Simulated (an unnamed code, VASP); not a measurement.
Li2O: VASP beside the unnamed code

Contents of INCAR:

```
SYSTEM = Li2O
  PREC = Accurate
  ENCUT = 750
  EDIFF = 1E-6
  ISMEAR = 0
  SIGMA = 0.05
  LREAL = .FALSE.
  LASPH = .TRUE.
  NELM = 120
  ALGO = Normal
  ISIF = 2
  LWAVE = .FALSE.
  LCHARG = .FALSE.
  GGA = PE
  NBANDS = 13
  GGA_COMPAT = .FALSE.
```

Contents of KPOINTS:

```
regular mesh
0
G
  10 10 10
  0 0 0
```

File POSCAR:

```
Li2O
1.0
    0.0000000000      2.2722434850      2.3858556593
    2.2722434850      0.0000000000      2.3858556593
    2.2722434850      2.2722434850      0.0000000000
Li O
2 1
Direct
    0.2500000000      0.2500000000      0.2500000000
    0.7500000000      0.7500000000      0.7500000000
    0.0000000000      0.0000000000      0.0000000000
```

Input for the unnamed code:

```yaml
crystal:
  lattice:
    - [0.0, 2.272243485, 2.3858556593]
    - [2.272243485, 0.0, 2.3858556593]
    - [2.272243485, 2.272243485, 0.0]
  atoms:
    - { symbol: Li, position: [0.25, 0.25, 0.25] }
    - { symbol: Li, position: [0.75, 0.75, 0.75] }
    - { symbol: O, position: [0.0, 0.0, 0.0] }
basis:
  ecutwfc: 420
kpoints:
  mp_grid: { grid: [10, 10, 10] }
hamiltonian:
  xc: pbe
scf:
  occupations: { method: gaussian, width: 0.05 }
output:
  forces: true
  stress: true
  eigenvalues: true
```

Alike in both runs: task single point; functional PBE; k mesh 10 × 10 × 10; occupations gaussian, width 0.05 eV; no spin polarisation.

|  | VASP | unnamed code |
| --- | --- | --- |
| version | VASP 6.6.1 | unnamed code |
| potentials or method | VASP PAW PBE potentials, release 64 (Li_sv, O) | scalar-relativistic, plane waves, PAW |
| plane-wave cutoff (eV) | 750 | 420 |
| valence electrons in the cell | 12 | 12 |

|  | VASP | unnamed code | unnamed code less VASP |
| --- | --- | --- | --- |
| gap on the k mesh at the Fermi level (eV) | 4.87 | 4.89 | +0.012 |
| least direct gap on the mesh (eV) | 5.22 | 5.21 | -0.003 |
| pressure (GPa) | 0.0 | 0.4 | +0.33 |
| traceless stress, the component that is largest in VASP (GPa) | -6.24 | -6.25 | -0.010 |

How long it took:

|  | VASP | unnamed code |
| --- | --- | --- |
| wall time | not given | 2.3 s |
| run on | 1 core | 1 thread |
| processor | Intel Xeon 8259CL | Arm Neoverse N1 |
| launch command | `mpirun -np 1 vasp_std > vasp.out` | `dft run input.yaml --threads 1 --pin off --max-ram 2560MiB --backend cpu --events-out ev --progress --plain --runs-dir out` |

Each time is that of a single run on a host shared with other jobs, which can slow it. A run may also have computed things that aren't shown. The unnamed code was a development build. These times show the scale of the cost.
